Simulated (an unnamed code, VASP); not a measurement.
# Pt: VASP beside the unnamed code

File INCAR:

```
PREC     = Accurate       # precision mode
ENCUT    = 520            # plane-wave cutoff, eV
EDIFF    = 1E-6           # SCF threshold, eV
ISMEAR   = 0              # smearing method
SIGMA    = 0.15           # smearing width, eV
LREAL    = F              # projectors in reciprocal space
LASPH    = T              # aspherical terms in the spheres
NELM     = 100            # most SCF steps
ALGO     = Fast           # electronic algorithm
ISIF     = 2              # what is computed and relaxed
LWAVE    = F              # write WAVECAR
LCHARG   = T              # write CHGCAR
GGA      = PS             # functional
LELF     = T              # ELF
LVHAR    = T            
NBANDS   = 39             # bands
```

Contents of KPOINTS:

```
Automatic mesh
0
Gamma
  24 24 5
```

File POSCAR:

```
Pt
1.0
    1.9590303458     -1.9590303458      0.0000000000
    1.9590303458      0.0000000000     -1.9590303458
    8.1247965178      8.1247965178      8.1247965178
Pt
6
Direct
    0.6666666667      0.6666666667      0.0803564141
    0.0000000000      0.0000000000      0.8840812998
    0.3333333333      0.3333333333      0.2411013912
    0.6666666667      0.6666666667      0.5625913455
    0.0000000000      0.0000000000      0.4018463684
    0.3333333333      0.3333333333      0.7233363226
```

Input for the unnamed code:

```yaml
crystal:
  lattice:
    - [1.9590303458, -1.9590303458, 0.0]
    - [1.9590303458, 0.0, -1.9590303458]
    - [8.1247965178, 8.1247965178, 8.1247965178]
  atoms:
    - { symbol: Pt, position: [0.6666666667, 0.6666666667, 0.0803564141] }
    - { symbol: Pt, position: [0.0, 0.0, 0.8840812998] }
    - { symbol: Pt, position: [0.3333333333, 0.3333333333, 0.2411013912] }
    - { symbol: Pt, position: [0.6666666667, 0.6666666667, 0.5625913455] }
    - { symbol: Pt, position: [0.0, 0.0, 0.4018463684] }
    - { symbol: Pt, position: [0.3333333333, 0.3333333333, 0.7233363226] }
basis:
  ecutwfc: 420
kpoints:
  mp_grid: { grid: [24, 24, 5] }
hamiltonian:
  xc: pbesol
scf:
  occupations: { method: gaussian, width: 0.15 }
output:
  forces: true
  stress: true
  eigenvalues: true
```

Alike in both runs: task single point; functional PBEsol; k mesh 24 × 24 × 5; occupations gaussian, width 0.15 eV; no spin polarisation.

```csv
,VASP,unnamed code
version,VASP 6.6.1,unnamed code
potentials or method,"VASP PAW PBE potentials, release 64 (Pt)","scalar-relativistic, plane waves, PAW"
plane-wave cutoff (eV),520,420
valence electrons in the cell,60,108
```

|  | VASP | unnamed code | unnamed code less VASP |
| --- | --- | --- | --- |
| gap on the k mesh at the Fermi level (eV) | none | none | - |
| pressure (GPa) | -5.6 | -5.2 | +0.39 |
| traceless stress, the component that is largest in VASP (GPa) | -0.59 | -0.58 | +0.014 |
| rms of the force components (eV/Å) | 0.421 | 0.426 | +0.0042 |

VASP's potentials were made for PBE, not for PBEsol. Atom by atom the forces differ by 0.004 eV/Å (rms over components). A gap of «none» marks a metal or a gap that the smearing closes. The functional is the same, so the differences come from potentials, cutoffs and numerics. VASP's potentials hold 60 valence electrons a cell and the unnamed code's 108, so a difference there can come from the potentials and not from the codes.

Neither program's run includes spin-orbit coupling.

Cost of the runs:

- unnamed code: 36 s of wall time on 2 threads of an Arm Neoverse V2, started by `dft run input.yaml --threads 2 --pin off --max-ram 5120MiB --backend cpu --events-out ev --progress --plain --runs-dir out`.

Each time is that of a single run on a shared host, so it is rough. A time includes anything else that the run computed. The unnamed code was a development build.
